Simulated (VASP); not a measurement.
# FePt (P4/mmm) in VASP: notebook

FePt is run at these levels: PBE; tasks: single point.

Program: VASP 6.6.1. These are calculated values, not measurements. Logs are shortened: lines on timing, memory, paths and dates and some standing lists are left out, and cuts for length are marked.

### Step 1. The cell of the first run

The structure is tetragonal, space group P4/mmm (No. 123). Conventional cell: a = 2.724 Å, b = 2.724 Å, c = 3.720 Å, α = 90.00°, β = 90.00°, γ = 90.00°. Within 3.5 Å of Fe (site symmetry 4/mmm) lie 8 Pt at 2.68 Å and 4 Fe at 2.72 Å. Within 3.5 Å of Pt (site symmetry 4/mmm) lie 8 Fe at 2.68 Å and 4 Pt at 2.72 Å.

### Step 2. Single point, PBE, collinear spin, ferromagnetic start

Input file INCAR:

```
  ALGO = Normal
  EDIFF = 1E-6
  ENCUT = 520
  GGA = PE
  ISIF = 2
  ISMEAR = -1
  ISPIN = 2
  LASPH = T
  LCHARG = F
  LMAXMIX = 4
  LORBIT = 11
  LREAL = F
  LWAVE = F
  MAGMOM = 3.38 0.52
  NBANDS = 20
  NELM = 150
  NUPDOWN = 3.5
  PREC = Accurate
  SIGMA = 0.05
```

Input file KPOINTS:

```
k-points
0
Gamma
  10 10 7
```

Input file POSCAR:

```
FePt
1.0
    2.7235000000      0.0000000000      0.0000000000
    0.0000000000      2.7235000000      0.0000000000
    0.0000000000      0.0000000000      3.7200000000
Fe Pt
1 1
Direct
    0.0000000000      0.0000000000      0.0000000000
    0.5000000000      0.5000000000      0.5000000000
```

Potentials or basis: VASP PAW PBE potentials, release 64 (Fe, Pt).

Launch:

```bash
$ cat potpaw_PBE.64/Fe/POTCAR potpaw_PBE.64/Pt/POTCAR > POTCAR
$ mpirun -np 1 vasp_std > vasp.out
```

OUTCAR:

```text
EDIFF = 1E-6
   ENCUT = 520
   GGA = PE
   ISIF = 2
   ISMEAR = -1
   ISPIN = 2
   LASPH = T
   LORBIT = 11
   LREAL = F
   NELM = 150
   NUPDOWN = 3.5
   PREC = Accurate

 ion  position               nearest neighbor table
   1  0.000  0.000  0.000-   2 2.68   2 2.68   2 2.68   2 2.68   2 2.68   2 2.68   2 2.68   2 2.68

   2  0.500  0.500  0.500-   1 2.68   1 2.68   1 2.68   1 2.68   1 2.68   1 2.68   1 2.68   1 2.68

  LATTYP: Found a simple tetragonal cell.
 ALAT       =     2.7235000000
 C/A-ratio  =     1.3658894804

  Lattice vectors:

 A1 = (   2.7235000000,   0.0000000000,   0.0000000000)
 A2 = (   0.0000000000,   2.7235000000,   0.0000000000)
 A3 = (   0.0000000000,   0.0000000000,   3.7200000000)

Analysis of symmetry for initial positions (statically):
=====================================================================
 Subroutine PRICEL returns:
 Original cell was already a primitive cell.

 Routine SETGRP: Setting up the symmetry group for a
 simple tetragonal supercell.

 Subroutine GETGRP returns: Found 16 space group operations
 (whereof 16 operations were pure point group operations)
 out of a pool of 16 trial point group operations.

The static configuration has the point symmetry D_4h.

Analysis of symmetry for dynamics (positions and initial velocities):
=====================================================================
 Subroutine PRICEL returns:
 Original cell was already a primitive cell.

 Routine SETGRP: Setting up the symmetry group for a
 simple tetragonal supercell.

 Subroutine GETGRP returns: Found 16 space group operations
 (whereof 16 operations were pure point group operations)
 out of a pool of 16 trial point group operations.

The dynamic configuration has the point symmetry D_4h.

Analysis of structural, dynamic, and magnetic symmetry:
=====================================================================
 Subroutine PRICEL returns:
 Original cell was already a primitive cell.

 Routine SETGRP: Setting up the symmetry group for a
 simple tetragonal supercell.

 Subroutine GETGRP returns: Found 16 space group operations
 (whereof 16 operations were pure point group operations)
 out of a pool of 16 trial point group operations.

The overall configuration has the point symmetry D_4h.

 Subroutine INISYM returns: Found 16 space group operations
 (whereof 16 operations are pure point group operations),
 and found     1 'primitive' translations

----------------------------------------------------------------------------------------

                                     Primitive cell

  volume of cell :      27.5929

  direct lattice vectors                    reciprocal lattice vectors
     2.723500000  0.000000000  0.000000000     0.367174592  0.000000000  0.000000000
     0.000000000  2.723500000  0.000000000     0.000000000  0.367174592  0.000000000
     0.000000000  0.000000000  3.720000000     0.000000000  0.000000000  0.268817204

  length of vectors
     2.723500000  2.723500000  3.720000000     0.367174592  0.367174592  0.268817204

  position of ions in fractional coordinates (direct lattice)
     0.000000000  0.000000000  0.000000000
     0.500000000  0.500000000  0.500000000

  ion indices of the primitive-cell ions
   primitive index   ion index
                 1           1
                 2           2

----------------------------------------------------------------------------------------

 KPOINTS: k-points

Automatic generation of k-mesh.
 Grid dimensions read from file:
 generate k-points for:   10   10    7

 Generating k-lattice:

  Cartesian coordinates                     Fractional coordinates (reciprocal lattice)
     0.036717459  0.000000000  0.000000000     0.100000000  0.000000000  0.000000000
     0.000000000  0.036717459  0.000000000     0.000000000  0.100000000  0.000000000
     0.000000000  0.000000000  0.038402458     0.000000000  0.000000000  0.142857143

  Length of vectors
     0.036717459  0.036717459  0.038402458

  Shift w.r.t. Gamma in fractional coordinates (k-lattice)
     0.000000000  0.000000000  0.000000000

 Subroutine IBZKPT returns following result:
 ===========================================

 Found     84 irreducible k-points:

 Following reciprocal coordinates:
            Coordinates               Weight
  0.000000  0.000000  0.000000      1.000000
  0.100000  0.000000  0.000000      4.000000
  0.200000  0.000000  0.000000      4.000000
  0.300000  0.000000  0.000000      4.000000
  0.400000  0.000000  0.000000      4.000000
  0.500000  0.000000  0.000000      2.000000
[... 16 lines left out ...]
  0.100000  0.000000  0.142857      8.000000
  0.200000  0.000000  0.142857      8.000000
 [... further k-points ...]
   k-points           NKPTS =     84   k-points in BZ     NKDIM =     84   number of bands    NBANDS=     20
   number of dos      NEDOS =    301   number of ions     NIONS =      2
   total plane-waves  NPLWV =  11200
   dimension x,y,z NGX =    20 NGY =   20 NGZ =   28
   dimension x,y,z NGXF=    40 NGYF=   40 NGZF=   56
   ions per type =               1   1
   NGX,Y,Z   is equivalent  to a cutoff of  12.21, 12.21, 12.51 a.u.
   NGXF,Y,Z  is equivalent  to a cutoff of  24.42, 24.42, 25.03 a.u.
 SYSTEM =  unknown system
   PREC   = accura    normal or accurate (medium, high low for compatibility)
   ISTART =      0    job   : 0-new  1-cont  2-samecut
   ICHARG =      2    charge: 1-file 2-atom 10-const
   ISPIN  =      2    spin polarized calculation?
   LNONCOLLINEAR =      F non collinear calculations
   LSORBIT =      F    spin-orbit coupling
   LASPH  =      T    aspherical Exc in radial PAW
   ENCUT  =  520.0 eV  38.22 Ry    6.18 a.u.   5.06  5.06  6.92*2*pi/ulx,y,z
   NELM   =    150;   NELMIN=  2; NELMDL= -5     # of ELM steps
   EDIFF  = 0.1E-05   stopping-criterion for ELM
   LREAL  =      F    real-space projection
   EDIFFG = 0.1E-04   stopping-criterion for IOM
   NSW    =      0    number of steps for IOM
   IBRION =     -1    ionic relax: 0-MD 1-quasi-New 2-CG
   NFREE  =      0    steps in history (QN), initial steepest desc. (CG)
   ISIF   =      2    stress and relaxation
   ISYM   =      2    0-nonsym 1-usesym 2-fastsym
   POTIM  = 0.5000    time-step for ionic-motion
   TEBEG  =    0.0;   TEEND  =   0.0 temperature during run
   PSTRESS=    0.0 pullay stress
   NELECT =      18.0000    total number of electrons
   NUPDOWN=       3.5000    fix difference up-down
   EMIN   =  10.00;   EMAX   =-10.00  energy-range for DOS
   EFERMI =   0.00;   METHOD = LEGACY
   ISMEAR =    -1;   SIGMA  =   0.05  broadening in eV -4-tet -1-fermi 0-gaus
   EFERMI_NEDOS =   21; number of points for ismear=-14 and -15
   IALGO  =     38    algorithm
   IMIX   =      4    mixing-type and parameters
     AMIX     =   0.40;   BMIX     =  1.00
     AMIX_MAG =   1.60;   BMIX_MAG =  1.00
  volume/ion in A,a.u.               =      13.80        93.10
  Fermi-wavevector in a.u.,A,eV,Ry     =   1.419819  2.683070 27.427809  2.015887
  Thomas-Fermi vector in A             =   2.540800
   LORBIT       =     11    0 simple, 1 ext, 2 COOP (PROOUT), +10 PAW based schemes
   GGA     = PE    functional components
   LHFCALC =     F    Hartree Fock is set to
   AEXX    =    0.0000 exact exchange contribution
   IVDW    =     0    specifies the selected vdW correction
   LEPSILON=     F    determine dielectric tensor
   LRPA    =     F    only Hartree local field effects (RPA)
 spin polarized calculation
  energy-cutoff  :      520.00
  volume of cell :       27.59
 maximum number of plane-waves:       758
   NGX = 11   NGY = 11   NGZ = 13

 number of electron      17.9999997 magnetization       3.4999666

 Free energy of the ion-electron system (eV)
  ---------------------------------------------------
  ext. energy  EPLUGINS =         0.00000000
  ---------------------------------------------------
  free energy    TOTEN  =       -14.78925025 eV

  energy without entropy =      -14.77843179  energy(sigma->0) =      -14.78384102

 E-fermi :   8.5894     XC(G=0): -13.0576

 val. band max:        8.8722734021   @ k =   0.3000   0.0000   0.4286
 cond. band min:       8.5960167891   @ k =   0.3000   0.2000   0.1429
 fundamental gap:     -0.2762566130
 Fermi energy:         8.8979534039

 spin component 1

 k-point     1 :       0.0000    0.0000    0.0000
  band No.  band energies     occupation
      1      -0.9031      1.00000
      2       2.3161      1.00000
      3       2.5237      1.00000
      4       5.1983      1.00000
      5       5.1983      1.00000
      6       5.6686      1.00000
[... 12 lines left out ...]
     19      30.2207      0.00000
     20      30.2207      0.00000

 k-point     2 :       0.1000    0.0000    0.0000
  band No.  band energies     occupation
      1      -0.6445      1.00000
      2       2.4566      1.00000
      3       2.6964      1.00000
      4       5.0988      1.00000
      5       5.2714      1.00000
      6       5.7358      1.00000
[... 12 lines left out ...]
     19      29.8840      0.00000
     20      30.7054      0.00000

 k-point     3 :       0.2000    0.0000    0.0000
  band No.  band energies     occupation
      1       0.0756      1.00000
      2       2.7748      1.00000
      3       3.2416      1.00000
      4       4.8209      1.00000
      5       5.4825      1.00000
      6       5.8308      1.00000
[... 12 lines left out ...]
     19      30.1017      0.00000
     20      32.0451      0.00000

 k-point     4 :       0.3000    0.0000    0.0000
  band No.  band energies     occupation
      1       1.0909      1.00000
      2       3.2179      1.00000
      3       3.9430      1.00000
      4       4.4269      1.00000
      5       5.6949      1.00000
      6       5.7102      1.00000
[... 429 lines left out ...]
 k-point    23 :       0.1000    0.0000    0.1429
  band No.  band energies     occupation
      1      -0.3972      1.00000
      2       2.5621      1.00000
      3       2.7752      1.00000
      4       5.1488      1.00000
      5       5.3447      1.00000
      6       5.6744      1.00000
[... 12 lines left out ...]
     19      29.8791      0.00000
     20      30.3905      0.00000

 k-point    24 :       0.2000    0.0000    0.1429
  band No.  band energies     occupation
      1       0.2955      1.00000
      2       2.8488      1.00000
      3       3.3430      1.00000
      4       4.8427      1.00000
      5       5.4514      1.00000
      6       5.7987      1.00000
[... 12 lines left out ...]
     19      31.6938      0.00000
     20      31.9197      0.00000

 [... further k-points ...]

 spin component 2

 k-point     1 :       0.0000    0.0000    0.0000
  band No.  band energies     occupation
      1      -0.7217      1.00000
      2       2.9651      1.00000
      3       3.0004      1.00000
      4       6.3827      1.00000
      5       6.3827      1.00000
      6       7.9194      1.00000
[... 12 lines left out ...]
     19      30.3643      0.00000
     20      30.3643      0.00000

 k-point     2 :       0.1000    0.0000    0.0000
  band No.  band energies     occupation
      1      -0.4619      1.00000
      2       3.0734      1.00000
      3       3.2146      1.00000
      4       6.1365      1.00000
      5       6.4552      1.00000
      6       7.8273      1.00000
[... 12 lines left out ...]
     19      30.3480      0.00000
     20      30.8497      0.00000

 k-point     3 :       0.2000    0.0000    0.0000
  band No.  band energies     occupation
      1       0.2616      1.00000
      2       3.3393      1.00000
      3       3.8473      1.00000
      4       5.5245      1.00000
      5       6.6605      1.00000
      6       7.3768      1.00000
[... 12 lines left out ...]
     19      30.4450      0.00000
     20      32.1906      0.00000

 k-point     4 :       0.3000    0.0000    0.0000
  band No.  band energies     occupation
      1       1.2800      1.00000
      2       3.7288      1.00000
      3       4.6735      1.00000
      4       4.8467      1.00000
      5       6.8562      1.00000
      6       6.9565      1.00000
[... 429 lines left out ...]
 k-point    23 :       0.1000    0.0000    0.1429
  band No.  band energies     occupation
      1      -0.2163      1.00000
      2       3.1438      1.00000
      3       3.2883      1.00000
      4       6.1558      1.00000
      5       6.5038      1.00000
      6       7.8524      1.00000
[... 12 lines left out ...]
     19      30.4329      0.00000
     20      30.6266      0.00000

 k-point    24 :       0.2000    0.0000    0.1429
  band No.  band energies     occupation
      1       0.4866      1.00000
      2       3.3853      1.00000
      3       3.9404      1.00000
      4       5.4789      1.00000
      5       6.6329      1.00000
      6       7.3976      1.00000
[... 12 lines left out ...]
     19      31.9496      0.00000
     20      32.2515      0.00000

 [... further k-points ...]

------------------------ aborting loop because EDIFF is reached ----------------------------------------

  FORCE on cell =-STRESS in cart. coord.  units (eV):
  Direction    XX          YY          ZZ          XY          YZ          ZX
  --------------------------------------------------------------------------------------
  -------------------------------------------------------------------------------------
  Total        0.8706417      0.8706417      0.6969293      0.0000000      0.0000000      0.0000000
  in kB       50.5536282     50.5536282     40.4670573      0.0000000      0.0000000      0.0000000
  external PRESSURE =      47.1914379 kB  Pullay stress =       0.0000000 kB

 VOLUME and BASIS-vectors are now :
 -----------------------------------------------------------------------------
  energy-cutoff  :      520.00
  volume of cell :       27.59
      direct lattice vectors                 reciprocal lattice vectors
     2.723500000  0.000000000  0.000000000     0.367174592  0.000000000  0.000000000
     0.000000000  2.723500000  0.000000000     0.000000000  0.367174592  0.000000000
     0.000000000  0.000000000  3.720000000     0.000000000  0.000000000  0.268817204

 POSITION                                       TOTAL-FORCE (eV/Angst)
 -----------------------------------------------------------------------------------
      0.00000      0.00000      0.00000         0.000000      0.000000      0.000000
      1.36175      1.36175      1.86000         0.000000      0.000000      0.000000
 -----------------------------------------------------------------------------------
    total drift:                               -0.000000      0.000000      0.000000

  FREE ENERGIE OF THE ION-ELECTRON SYSTEM (eV)
  ---------------------------------------------------
  free  energy   TOTEN  =       -14.7892502505 eV

  energy  without entropy=      -14.7784317895  energy(sigma->0) =      -14.78384102

 total charge

# of ion       s       p       d       tot
------------------------------------------
    1        0.414   0.457   6.105   6.977
    2        0.718   0.668   8.058   9.444
--------------------------------------------------
tot          1.132   1.126  14.163  16.421

 magnetization (x)

# of ion       s       p       d       tot
------------------------------------------
    1        0.010   0.000   3.027   3.038
    2       -0.020  -0.052   0.497   0.425
--------------------------------------------------
tot         -0.010  -0.051   3.524   3.463
```

It took 59 s on 1 thread of Intel Xeon 8481C, shared host; peak memory 0.2 GiB.

What came out:

| Quantity | Value |
| --- | --- |
| Free energy | -14.7893 eV |
| Pressure | 4.7 GPa |
| Net moment | 3.50 μB per cell |
| Site moments | Fe +3.04; Pt +0.42 μB |
| Valence electrons inside the program's atomic spheres | Fe 6.98; Pt 9.44 |

Caveat: the cell stands under pressure; spin-orbit coupling is left out, which moves the levels of the heavy elements; the total moment is fixed, so each spin has its own Fermi level and the state may be an excited one.

(Part 1 of 2 ends here.)
